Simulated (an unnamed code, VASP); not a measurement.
One calculation of Pd, two programs

```
Pd
1.0
     2.75050    0.00000    0.00000
     0.00000    2.75050    0.00000
     0.00000    0.00000    3.88980
Pd
2
Direct
  0.00000 0.00000 0.00000
  0.50000 0.50000 0.50000
```

Alike in both runs: task relaxation of cell and atoms; functional LDA; k mesh 11 × 11 × 8; occupations fermi-dirac, width 0.05 eV; collinear spin.

|  | VASP | unnamed code |
| --- | --- | --- |
| version | VASP 6.6.1 | unnamed code |
| potentials or method | VASP PAW LDA potentials, release 64 (Pd) | plane waves (420 eV) with PAW, scalar-relativistic |
| plane-wave cutoff (eV) | 600 | 420 |
| valence electrons in the cell | 20 | 36 |

```csv
,VASP,unnamed code,unnamed code less VASP
net moment per atom (μB),0.00,0.00,0.000
relaxed volume (Å³/atom),14.17,14.16,-0.016
relaxed length of the cell vector where the two differ most in proportion (Å),2.722,2.721,-0.0011
```

The unnamed code warns that its potentials were made for another functional, while VASP's fit it. LDA's correlation is that of Perdew and Zunger in VASP and of Perdew and Wang (1992) in the unnamed code. VASP's potentials hold 20 valence electrons a cell and the unnamed code's 36, so a difference there can come from the potentials and not from the codes. The unnamed code's warnings: seeded moment not kept.
